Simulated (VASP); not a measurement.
A run of VASP 6.6.1 is set up as follows.

Contents of POSCAR:

```
Si31C35
1.0
    8.7126602105      0.0000000000      0.0000000000
    0.0000000000      8.7126602105      0.0000000000
    0.0000000000      0.0000000000      8.7126602105
C Si
35 31
Direct
    0.0000000000     -0.0767751211      0.0000000000
    0.1517657180      0.1482546703      0.1517657180
    0.1222111060      0.1230757971      0.6279348547
    0.1279885255      0.6177985515      0.1279885255
    0.1247411606      0.6234298699      0.6243499279
    0.6279348547      0.1230757971      0.1222111060
    0.6205936329      0.1248916519      0.6205936329
    0.6243499279      0.6234298699      0.1247411606
    0.6235532612      0.6254545002      0.6235532612
    0.1271786698      0.3783148884      0.3819329340
    0.1246444035      0.3732751083      0.8753555965
    0.1257709915      0.8736381055      0.3746474265
    0.1171545776      0.8524467316      0.8828454224
    0.6256674525      0.3746208238      0.3743325475
    0.6180670660      0.3783148884      0.8728213302
    0.6284844559      0.8747288579      0.3715155441
    0.6253525735      0.8736381055      0.8742290085
    0.3794063671      0.1248916519      0.3794063671
    0.3720651453      0.1230757971      0.8777888940
    0.3764467388      0.6254545002      0.3764467388
    0.3756500721      0.6234298699      0.8752588394
    0.8777888940      0.1230757971      0.3720651453
    0.8482342820      0.1482546703      0.8482342820
    0.8752588394      0.6234298699      0.3756500721
    0.8720114745      0.6177985515      0.8720114745
    0.3819329340      0.3783148884      0.1271786698
    0.3743325475      0.3746208238      0.6256674525
    0.3746474265      0.8736381055      0.1257709915
    0.3715155441      0.8747288579      0.6284844559
    0.8753555965      0.3732751083      0.1246444035
    0.8728213302      0.3783148884      0.6180670660
    0.8828454224      0.8524467316      0.1171545776
    0.8742290085      0.8736381055      0.6253525735
    0.0519246878      0.0734800219      0.0519246878
   -0.0519246878      0.0734800219     -0.0519246878
    0.0000000000     -0.0019122723      0.5000000000
    0.0000000000      0.4979469996      0.0000000000
    0.0000000000      0.5020503343      0.5000000000
    0.5000000000     -0.0019122723      0.0000000000
    0.5000000000     -0.0013288303      0.5000000000
    0.5000000000      0.5020503343      0.0000000000
    0.5000000000      0.4991086369      0.5000000000
    0.0027012917      0.2578834598      0.2584611147
   -0.0027012917      0.2578834598      0.7415388853
    0.0032878200      0.7417788055      0.2519930852
   -0.0032878200      0.7417788055      0.7480069148
    0.5032059881      0.2482887436      0.2505831579
    0.4967940119      0.2482887436      0.7494168421
    0.5014255214      0.7489959591      0.2499360036
    0.4985744786      0.7489959591      0.7500639964
    0.2583452821     -0.0007129195      0.2583452821
    0.2412134854     -0.0039025700      0.7587865146
    0.2533905955      0.4980863498      0.2533905955
    0.2497313799      0.4997177444      0.7502686201
    0.7587865146     -0.0039025700      0.2412134854
    0.7416547179     -0.0007129195      0.7416547179
    0.7502686201      0.4997177444      0.2497313799
    0.7466094045      0.4980863498      0.7466094045
    0.2584611147      0.2578834598      0.0027012917
    0.2505831579      0.2482887436      0.5032059881
    0.2519930852      0.7417788055      0.0032878200
    0.2499360036      0.7489959591      0.5014255214
    0.7415388853      0.2578834598     -0.0027012917
    0.7494168421      0.2482887436      0.4967940119
    0.7480069148      0.7417788055     -0.0032878200
    0.7500639964      0.7489959591      0.4985744786
```

INCAR.step1

```
SYSTEM = Si31C35
PREC = Accurate
ENCUT = 520
ISMEAR = 0
SIGMA = 0.01
LREAL = Auto
LASPH = .TRUE.
NELM = 80
NBANDS = 171
GGA = PE
ALGO = Normal
EDIFF = 1E-4
LWAVE = .TRUE.
LCHARG = .FALSE.
LUSENCCL = .FALSE.
```

File INCAR.step2:

```
SYSTEM = Si31C35
PREC = Accurate
ENCUT = 520
EDIFF = 1E-7
ISMEAR = 0
SIGMA = 0.01
LREAL = Auto
LASPH = .TRUE.
NELM = 80
ALGO = Normal
ISIF = 2
LWAVE = .FALSE.
LCHARG = .FALSE.
METAGGA = R2SCAN
LMIXTAU = .TRUE.
NBANDS = 171
ISTART = 1
LUSENCCL = .FALSE.
```

The input KPOINTS:

```
Automatic mesh
0
G
  2 2 2
  0 0 0
```

Potentials or basis: VASP PAW PBE potentials, release 64 (C, Si).

Launch:

```console
$ cat potpaw_PBE.64/C/POTCAR potpaw_PBE.64/Si/POTCAR > POTCAR
$ cp INCAR.step1 INCAR
$ mpirun -np 1 vasp_std > vasp.out
$ cp INCAR.step2 INCAR
$ mpirun -np 1 vasp_std > vasp.out
```

(1) What does it give for the largest force?

(2) Predict the pressure.

(3) What does it give for the band gap on the k mesh?

Answers

(1) 0.137 eV/Å.

(2) 3.9 GPa.

(3) 1.37 eV.

Caveat: the PAW data sets were made with another functional, which shifts forces and pressure a little.

The r2SCAN single point behind this (66 atoms in its input) took 3.3 min (wall time) on one NVIDIA H100 GPU, with one MPI rank of AMD EPYC 7R13 (Zen 3). The host and GPU were shared, so the time is rough.
